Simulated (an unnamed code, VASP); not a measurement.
## Two plane-wave programs on HC12

```xyz
26
Lattice="4.8893 0.0000 0.0000 -2.4446 6.7739 0.0000 0.0000 0.0000 22.7684" Properties=species:S:1:pos:R:3 pbc="T T T"
C     1.2223    2.0604    4.0000
C     0.0000    5.4473    4.0000
C     3.6669    2.0604    4.0000
C     2.4446    5.4473    4.0000
C     0.0000    2.2089    4.6899
C    -1.2223    5.5958    4.6899
C     2.4446    2.2089    4.6899
C     1.2223    5.5958    4.6899
C     0.0000    2.5015    6.0706
C    -1.2223    5.8884    6.0706
C     2.4446    2.5015    6.0706
C     1.2223    5.8884    6.0706
C     1.2223    2.6576    6.7406
C     0.0000    6.0446    6.7406
C     3.6669    2.6576    6.7406
C     2.4446    6.0446    6.7406
C     1.2223    3.0017    8.1764
C     0.0000    6.3887    8.1764
C     3.6669    3.0017    8.1764
C     2.4446    6.3887    8.1764
C     0.0000    3.1526    8.7684
C    -1.2223    6.5396    8.7684
C     2.4446    3.1526    8.7684
C     1.2223    6.5396    8.7684
H    -0.9686    5.8365   10.1784
H    -1.4761    7.2427   10.1784
```

Alike in both runs: task single point; functional LDA; k mesh 6 × 4 × 1; occupations gaussian, width 0.05 eV; no spin polarisation.

|  | VASP | unnamed code |
| --- | --- | --- |
| version | VASP 6.6.1 | unnamed code |
| potentials or method | VASP PAW LDA potentials, release 64 (C, H), cutoff 520 eV | scalar-relativistic, plane waves, PAW |
| valence electrons in the cell | 98 | 98 |

|  | VASP | unnamed code | unnamed code less VASP |
| --- | --- | --- | --- |
| gap on the k mesh at the Fermi level (eV) | none | none | - |
| least direct gap on the mesh (eV) | 0.04 | 0.04 | +0.001 |
| rms of the force components (eV/Å) | 1.430 | 1.435 | +0.0046 |

LDA's correlation is that of Perdew and Zunger in VASP and of Perdew and Wang (1992) in the unnamed code. Atom by atom the forces differ by 0.023 eV/Å (rms over components). A gap of «none» marks a metal or a gap that the smearing closes.

A gap of «none» marks a metal or a gap under the smearing width.

Run times:

- unnamed code: 84 s of wall time on 2 threads of an Arm Neoverse N1, started by `dft run input.yaml --threads 2 --pin off --max-ram 6144MiB --backend cpu --events-out ev --progress --plain --runs-dir out`.

Each time is that of a single run on a shared host, so it is rough. A time includes anything else that the run computed. The unnamed code was a development build.
